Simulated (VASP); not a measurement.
Write the native input for VASP 6.6.1 that does the following.

| Quantity | Value |
| --- | --- |
| Task | single point |
| Functional | PBE |
| Dispersion | D3(BJ) |
| Potentials or basis | VASP PAW PBE potentials, release 64 (I, Mg) |
| Cutoff | 520 eV |
| k mesh | 9 × 9 × 1 |
| Occupations | gaussian, width 0.05 eV |
| Spin | no spin polarisation |
| Dipole correction | yes |
| Further INCAR settings | ALGO = Normal; EDIFF = 1e-06; NBANDS = 25 |

The structure of MgI2 lies in POSCAR:

```
MgI2
1.0
    4.1311066128      0.0000000000      0.0000000000
   -2.0655533064      3.5776432724      0.0000000000
    0.0000000000      0.0000000000     24.2265084657
I Mg
4 2
Direct
    0.3333333333      0.6666666667      0.1857469477
    0.6666666667      0.3333333333      0.3245723272
    0.6666666667      1.0000000000      0.4826636182
    1.0000000000      0.6666666667      0.6214889978
    0.0000000000      0.0000000000      0.2551596374
    0.3333333333      0.3333333333      0.5520763080
```

This cell differs from its parent crystal: layers slid over each other.

The input as run:

INCAR

```
SYSTEM = MgI2
  ALGO = Normal
  DIPOL = 0.5 0.5 0.404
  EDIFF = 1E-6
  ENCUT = 520
  GGA = PE
  IDIPOL = 3
  ISIF = 2
  ISMEAR = 0
  IVDW = 12
  LASPH = .TRUE.
  LCHARG = .FALSE.
  LDIPOL = .TRUE.
  LREAL = .FALSE.
  LWAVE = .FALSE.
  NBANDS = 25
  NELM = 60
  PREC = Accurate
  SIGMA = 0.05
```

KPOINTS

```
k-points
0
G
  9 9 1
  0 0 0
```

Potentials or basis: VASP PAW PBE potentials, release 64 (I, Mg).

Run with:

```console
$ cat potpaw_PBE.64/I/POTCAR potpaw_PBE.64/Mg/POTCAR > POTCAR
$ mpirun -np 1 vasp_std > vasp.out
```

Results of the run:

The largest force is 0.047 eV/Å, the band gap on the k mesh is 3.55 eV (least direct gap 3.93 eV) and the dispersion energy per atom is -0.266 eV.

Caveat: the cell differs from its parent crystal (layers slid over each other); spin-orbit coupling is left out, which moves the levels of the heavy elements.

Wall time 4.9 min on 1 thread of Intel(R) Xeon(R) 6975P-C (Granite Rapids), on a shared host, peak memory 0.64 GiB.
